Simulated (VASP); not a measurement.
# W in VASP: notebook

W is run at these levels: PBEsol; tasks: single point.

Everything below comes from runs of VASP 6.6.1. Logs are shortened: lines on timing, memory, paths and dates and some standing lists are left out, and cuts for length are marked.

## 1. The cell of the first run

The cell holds a slab with vacuum, 6 atoms: a = 2.827 Å, b = 2.827 Å, c = 24.995 Å, α = 90.00°, β = 90.00°, γ = 90.00°.

## 2. Single point, PBEsol

Input file INCAR:

```
SYSTEM = W
  PREC = Accurate
  ENCUT = 520
  EDIFF = 1E-6
  ISMEAR = 0
  SIGMA = 0.1
  LREAL = .False.
  LASPH = .True.
  NELM = 60
  ALGO = Fast
  ISIF = 2
  LWAVE = .False.
  LCHARG = .True.
  LDIPOL = .True.
  IDIPOL = 3
  DIPOL = 0.5 0.5 0.500
  GGA = PS
  LELF = .True.
  LVHAR = .True.
  LVACPOTAV = .True.
  NBANDS = 51
```

Input file KPOINTS:

```
Automatic mesh
0
Gamma
  12 12 1
  0 0 0
```

Input file POSCAR:

```
W
1.0
    2.8270069233      0.0000000000      0.0000000000
    0.0000000000      2.8270069233      0.0000000000
    0.0000000000      0.0000000000     24.9949788296
W
6
Direct
    0.5000000000      0.5000000000      0.3000602661
    0.0000000000      0.0000000000      0.3800361597
    0.5000000000      0.5000000000      0.4600120532
    0.0000000000      0.0000000000      0.5399879468
    0.5000000000      0.5000000000      0.6199638403
    0.0000000000      0.0000000000      0.6999397339
```

Potentials or basis: VASP PAW PBE potentials, release 64 (W_sv).

Started as:

```sh
> cat potpaw_PBE.64/W_sv/POTCAR > POTCAR
> mpirun -np 1 vasp_std > vasp.out
```

OUTCAR:

```text
SYSTEM = W
   PREC = Accurate
   ENCUT = 520
   EDIFF = 1E-6
   ISMEAR = 0
   LREAL = .False.
   LASPH = .True.
   NELM = 60
   ISIF = 2
   GGA = PS

 ion  position               nearest neighbor table
   1  0.500  0.500  0.300-   2 2.83   2 2.83   2 2.83   2 2.83
   2  0.000  0.000  0.380-   3 2.83   3 2.83   3 2.83   3 2.83   1 2.83   1 2.83   1 2.83   1 2.83

   3  0.500  0.500  0.460-   2 2.83   2 2.83   2 2.83   2 2.83   4 2.83   4 2.83   4 2.83   4 2.83

   4  0.000  0.000  0.540-   5 2.83   5 2.83   5 2.83   5 2.83   3 2.83   3 2.83   3 2.83   3 2.83

   5  0.500  0.500  0.620-   4 2.83   4 2.83   4 2.83   4 2.83   6 2.83   6 2.83   6 2.83   6 2.83

   6  0.000  0.000  0.700-   5 2.83   5 2.83   5 2.83   5 2.83

  LATTYP: Found a simple tetragonal cell.
 ALAT       =     2.8270069233
 C/A-ratio  =     8.8414989803

  Lattice vectors:

 A1 = (   2.8270069233,   0.0000000000,   0.0000000000)
 A2 = (   0.0000000000,   2.8270069233,   0.0000000000)
 A3 = (   0.0000000000,   0.0000000000,  24.9949788296)

Analysis of symmetry for initial positions (statically):
=====================================================================
 Subroutine PRICEL returns:
 Original cell was already a primitive cell.

 Routine SETGRP: Setting up the symmetry group for a
 simple tetragonal supercell.

 Subroutine GETGRP returns: Found 16 space group operations
 (whereof  8 operations were pure point group operations)
 out of a pool of 16 trial point group operations.

The static configuration has the point symmetry C_4v.
 The point group associated with its full space group is D_4h.

Analysis of symmetry for dynamics (positions and initial velocities):
=====================================================================
 Subroutine PRICEL returns:
 Original cell was already a primitive cell.

 Routine SETGRP: Setting up the symmetry group for a
 simple tetragonal supercell.

 Subroutine GETGRP returns: Found 16 space group operations
 (whereof  8 operations were pure point group operations)
 out of a pool of 16 trial point group operations.

The dynamic configuration has the point symmetry C_4v.
 The point group associated with its full space group is D_4h.

 Subroutine INISYM returns: Found 16 space group operations
 (whereof  8 operations are pure point group operations),
 and found     1 'primitive' translations

----------------------------------------------------------------------------------------

                                     Primitive cell

  volume of cell :     199.7591

  direct lattice vectors                    reciprocal lattice vectors
     2.827006923  0.000000000  0.000000000     0.353731005  0.000000000  0.000000000
     0.000000000  2.827006923  0.000000000     0.000000000  0.353731005  0.000000000
     0.000000000  0.000000000 24.994978830     0.000000000  0.000000000  0.040008035

  length of vectors
     2.827006923  2.827006923 24.994978830     0.353731005  0.353731005  0.040008035

  position of ions in fractional coordinates (direct lattice)
     0.500000000  0.500000000  0.300060266
     0.000000000  0.000000000  0.380036160
     0.500000000  0.500000000  0.460012053
     0.000000000  0.000000000  0.539987947
     0.500000000  0.500000000  0.619963840
     0.000000000  0.000000000  0.699939734

  ion indices of the primitive-cell ions
   primitive index   ion index
                 1           1
                 2           2
                 3           3
                 4           4
                 5           5
                 6           6

----------------------------------------------------------------------------------------

 KPOINTS: Automatic mesh

Automatic generation of k-mesh.
 Grid dimensions read from file:
 generate k-points for:   12   12    1

 Generating k-lattice:

  Cartesian coordinates                     Fractional coordinates (reciprocal lattice)
     0.029477584  0.000000000  0.000000000     0.083333333  0.000000000  0.000000000
     0.000000000  0.029477584  0.000000000     0.000000000  0.083333333  0.000000000
     0.000000000  0.000000000  0.040008035     0.000000000  0.000000000  1.000000000

  Length of vectors
     0.029477584  0.029477584  0.040008035

  Shift w.r.t. Gamma in fractional coordinates (k-lattice)
     0.000000000  0.000000000  0.000000000

 Subroutine IBZKPT returns following result:
 ===========================================

 Found     28 irreducible k-points:

 Following reciprocal coordinates:
            Coordinates               Weight
  0.000000  0.000000  0.000000      1.000000
  0.083333  0.000000  0.000000      4.000000
  0.166667  0.000000  0.000000      4.000000
  0.250000  0.000000  0.000000      4.000000
  0.333333  0.000000  0.000000      4.000000
  0.416667  0.000000  0.000000      4.000000
[... 16 lines left out ...]
  0.333333  0.333333  0.000000      4.000000
  0.416667  0.333333  0.000000      8.000000
 [... further k-points ...]
   k-points           NKPTS =     28   k-points in BZ     NKDIM =     28   number of bands    NBANDS=     51
   number of dos      NEDOS =    301   number of ions     NIONS =      6
   total plane-waves  NPLWV = 110592
   dimension x,y,z NGX =    24 NGY =   24 NGZ =  192
   dimension x,y,z NGXF=    48 NGYF=   48 NGZF=  384
   ions per type =               6
   NGX,Y,Z   is equivalent  to a cutoff of  14.11, 14.11, 12.77 a.u.
   NGXF,Y,Z  is equivalent  to a cutoff of  28.23, 28.23, 25.54 a.u.
 SYSTEM =  W
   PREC   = accura    normal or accurate (medium, high low for compatibility)
   ISTART =      0    job   : 0-new  1-cont  2-samecut
   ICHARG =      2    charge: 1-file 2-atom 10-const
   ISPIN  =      1    spin polarized calculation?
   LNONCOLLINEAR =      F non collinear calculations
   LSORBIT =      F    spin-orbit coupling
   LASPH  =      T    aspherical Exc in radial PAW
   ENCUT  =  520.0 eV  38.22 Ry    6.18 a.u.   5.26  5.26 46.47*2*pi/ulx,y,z
   NELM   =     60;   NELMIN=  2; NELMDL= -5     # of ELM steps
   EDIFF  = 0.1E-05   stopping-criterion for ELM
   LREAL  =      F    real-space projection
   EDIFFG = 0.1E-04   stopping-criterion for IOM
   NSW    =      0    number of steps for IOM
   IBRION =     -1    ionic relax: 0-MD 1-quasi-New 2-CG
   NFREE  =      0    steps in history (QN), initial steepest desc. (CG)
   ISIF   =      2    stress and relaxation
   ISYM   =      2    0-nonsym 1-usesym 2-fastsym
   POTIM  = 0.5000    time-step for ionic-motion
   TEBEG  =    0.0;   TEEND  =   0.0 temperature during run
   PSTRESS=    0.0 pullay stress
   NELECT =      84.0000    total number of electrons
   NUPDOWN=      -1.0000    fix difference up-down
   EMIN   =  10.00;   EMAX   =-10.00  energy-range for DOS
   EFERMI =   0.00;   METHOD = LEGACY
   ISMEAR =     0;   SIGMA  =   0.10  broadening in eV -4-tet -1-fermi 0-gaus
   EFERMI_NEDOS =   21; number of points for ismear=-14 and -15
   IALGO  =     68    algorithm
   IMIX   =      4    mixing-type and parameters
     AMIX     =   0.40;   BMIX     =  1.00
     AMIX_MAG =   1.60;   BMIX_MAG =  1.00
  volume/ion in A,a.u.               =      33.29       224.67
  Fermi-wavevector in a.u.,A,eV,Ry     =   1.226495  2.317739 20.467105  1.504290
  Thomas-Fermi vector in A             =   2.361494
   LORBIT       =      0    0 simple, 1 ext, 2 COOP (PROOUT), +10 PAW based schemes
   GGA     = PS    functional components
   LHFCALC =     F    Hartree Fock is set to
   AEXX    =    0.0000 exact exchange contribution
   IVDW    =     0    specifies the selected vdW correction
   LEPSILON=     F    determine dielectric tensor
   LRPA    =     F    only Hartree local field effects (RPA)
 non-spin polarized calculation
 RMM-DIIS sequential band-by-band and
 Gauss-broadening in eV      SIGMA  =   0.10
  energy-cutoff  :      520.00
  volume of cell :      199.76
 maximum number of plane-waves:      5440
 NGX is ok and might be reduce to    24

 dipolmoment           0.000000      0.000000     -0.000000 electrons x Angstroem

 number of electron      84.0000010 magnetization

 dipolmoment           0.000000      0.000000      0.000000 electrons x Angstroem

 Free energy of the ion-electron system (eV)
  ---------------------------------------------------
  ext. energy  EPLUGINS =         0.00000000
  ---------------------------------------------------
  free energy    TOTEN  =       -76.24963698 eV

  energy without entropy =      -76.19215065  energy(sigma->0) =      -76.22089381

 E-fermi :   2.8446     XC(G=0):  -7.4936

 val. band max:        2.8335636792   @ k =   0.2500   0.0000   0.0000
 cond. band min:       2.8449740960   @ k =   0.4167   0.4167   0.0000
 fundamental gap:      0.0114104169
 Fermi energy:         2.8445830316

 k-point     1 :       0.0000    0.0000    0.0000
  band No.  band energies     occupation
      1     -71.0578      2.00000
      2     -71.0578      2.00000
      3     -70.7890      2.00000
      4     -70.7852      2.00000
      5     -70.6353      2.00000
      6     -70.5591      2.00000
[... 43 lines left out ...]
     50       5.2695      0.00000
     51       5.3477      0.00000

 k-point     2 :       0.0833    0.0000    0.0000
  band No.  band energies     occupation
      1     -71.0548      2.00000
      2     -71.0548      2.00000
      3     -70.7859      2.00000
      4     -70.7824      2.00000
      5     -70.6321      2.00000
      6     -70.5581      2.00000
[... 43 lines left out ...]
     50       5.0907      0.00000
     51       5.4489      0.00000

 k-point     3 :       0.1667    0.0000    0.0000
  band No.  band energies     occupation
      1     -71.0465      2.00000
      2     -71.0465      2.00000
      3     -70.7774      2.00000
      4     -70.7749      2.00000
      5     -70.6228      2.00000
      6     -70.5559      2.00000
[... 43 lines left out ...]
     50       5.1363      0.00000
     51       5.2109      0.00000
[... 1027 lines left out ...]
 k-point    23 :       0.3333    0.3333    0.0000
  band No.  band energies     occupation
      1     -70.9937      2.00000
      2     -70.9937      2.00000
      3     -70.7238      2.00000
      4     -70.7237      2.00000
      5     -70.5554      2.00000
      6     -70.5353      2.00000
[... 43 lines left out ...]
     50       6.0861      0.00000
     51       6.0947      0.00000

 k-point    24 :       0.4167    0.3333    0.0000
  band No.  band energies     occupation
      1     -70.9863      2.00000
      2     -70.9863      2.00000
      3     -70.7163      2.00000
      4     -70.7163      2.00000
      5     -70.5437      2.00000
      6     -70.5332      2.00000
[... 43 lines left out ...]
     50       6.4006      0.00000
     51       7.2970      0.00000

 [... further k-points ...]

------------------------ aborting loop because EDIFF is reached ----------------------------------------

  FORCE on cell =-STRESS in cart. coord.  units (eV):
  Direction    XX          YY          ZZ          XY          YZ          ZX
  --------------------------------------------------------------------------------------
  -------------------------------------------------------------------------------------
  Total       -8.7886119     -8.7886119     -0.1165629      0.0000000      0.0000000      0.0000000
  in kB      -70.4894877    -70.4894877     -0.9348986      0.0000000      0.0000000      0.0000000
  external PRESSURE =     -47.3046247 kB  Pullay stress =       0.0000000 kB

 VOLUME and BASIS-vectors are now :
 -----------------------------------------------------------------------------
  energy-cutoff  :      520.00
  volume of cell :      199.76
      direct lattice vectors                 reciprocal lattice vectors
     2.827006923  0.000000000  0.000000000     0.353731005  0.000000000  0.000000000
     0.000000000  2.827006923  0.000000000     0.000000000  0.353731005  0.000000000
     0.000000000  0.000000000 24.994978830     0.000000000  0.000000000  0.040008035

 POSITION                                       TOTAL-FORCE (eV/Angst)
 -----------------------------------------------------------------------------------
      1.41350      1.41350      7.50000         0.000000     -0.000000     -0.007148
      0.00000      0.00000      9.49900         0.000000      0.000000      0.010375
      1.41350      1.41350     11.49799        -0.000000      0.000000      0.027155
      0.00000      0.00000     13.49699         0.000000     -0.000000     -0.027155
      1.41350      1.41350     15.49598         0.000000     -0.000000     -0.010375
      0.00000      0.00000     17.49498        -0.000000      0.000000      0.007148
 -----------------------------------------------------------------------------------
    total drift:                                0.000000     -0.000000      0.000000

  FREE ENERGIE OF THE ION-ELECTRON SYSTEM (eV)
  ---------------------------------------------------
  free  energy   TOTEN  =       -76.2496369814 eV

  energy  without entropy=      -76.1921506479  energy(sigma->0) =      -76.22089381

 vacuum level on the upper side and lower side of the slab         7.553         7.553
```

Wall time 5 min (1 thread of Intel Xeon 6975P-C (Granite Rapids), shared host); peak memory 0.42 GiB.

Results:

```
Free energy            : -76.2496 eV
Largest force          : 0.027 eV/Å
Band gap on the k mesh : zero (bands 42 and 43 overlap by 2.00 eV)
```

Forces in eV/Å, atoms in the order of the input:
```
W    0.000  0.000 -0.007
W    0.000  0.000  0.010
W    0.000  0.000  0.027
W    0.000  0.000 -0.027
W    0.000  0.000 -0.010
W    0.000  0.000  0.007
```

Levels at points of the mesh, in eV from the Fermi level:
```tsv
k point	band 40	band 41	band 42	band 43	band 44	band 45
(0.00, 0.00, 0.00)	-0.42	0.11	0.11	0.34	0.87	1.11
(0.50, 0.00, 0.00)	-0.66	-0.56	-0.56	-0.13	-0.13	0.61
(0.50, 0.50, 0.00)	0.85	1.43	1.43	2.81	2.81	3.11
```

Caveat: the PAW data sets were made with another functional, which shifts forces and pressure a little; spin-orbit coupling is left out, which moves the levels of the heavy elements.

## 3. Single point, PBEsol

Input file INCAR:

```
SYSTEM = W
ALGO = Fast
DIPOL = 0.5 0.5 0.500
EDIFF = 1E-7
ENCUT = 520
GGA = PS
IDIPOL = 3
ISIF = 2
ISMEAR = 0
LASPH = .TRUE.
LCHARG = .TRUE.
LDIPOL = .TRUE.
LELF = .TRUE.
LREAL = .FALSE.
LVACPOTAV = .TRUE.
LVHAR = .TRUE.
LWAVE = .FALSE.
NBANDS = 51
NELM = 80
PREC = Accurate
SIGMA = 0.1
```

Input file KPOINTS:

```
k-points
0
G
  12 12 1
  0 0 0
```

Input file POSCAR:

```
W
1.0
    2.8270069233      0.0000000000      0.0000000000
    0.0000000000      2.8270069233      0.0000000000
    0.0000000000      0.0000000000     24.9949788296
W
6
Direct
    0.5000000000      0.5000000000      0.3023225924
    0.0000000000      0.0000000000      0.3817724191
    0.5000000000      0.5000000000      0.4608402685
    0.0000000000      0.0000000000      0.5391597330
    0.5000000000      0.5000000000      0.6182276327
    0.0000000000      0.0000000000      0.6976773542
```

Potentials or basis: VASP PAW PBE potentials, release 64 (W_sv).

Started as:

```sh
> cat potpaw_PBE.64/W_sv/POTCAR > POTCAR
> mpirun -np 1 vasp_std > vasp.out
```

Run time: 5.3 min. Hardware: 1 thread of Intel Xeon 6975P-C (Granite Rapids), shared host; peak memory 0.43 GiB.

It converged, with:

| Property | Result |
| --- | --- |
| Free energy | -76.2478 eV |
| Largest force | 0.041 eV/Å |
| Band gap on the k mesh | zero (bands 42 and 43 overlap by 2.08 eV) |

Forces on the atoms (eV/Å):
```
W    0.000  0.000 -0.041
W    0.000  0.000 -0.006
W    0.000  0.000  0.008
W    0.000  0.000 -0.008
W    0.000  0.000  0.006
W    0.000  0.000  0.041
```

Levels at points of the mesh, in eV from the Fermi level:
| k point | band 39 | band 40 | band 41 | band 42 | band 43 | band 44 | band 45 | band 46 |
| --- | --- | --- | --- | --- | --- | --- | --- | --- |
| (0.00, 0.00, 0.00) | -0.48 | -0.48 | 0.08 | 0.08 | 0.48 | 0.98 | 1.08 | 1.08 |
| (0.50, 0.00, 0.00) | -0.77 | -0.77 | -0.50 | -0.50 | -0.17 | -0.17 | 0.64 | 0.64 |
| (0.50, 0.50, 0.00) | 0.86 | 0.86 | 1.49 | 1.49 | 2.89 | 2.89 | 3.16 | 3.16 |

Caveat: the PAW data sets were made with another functional, which shifts forces and pressure a little; spin-orbit coupling is left out, which moves the levels of the heavy elements.
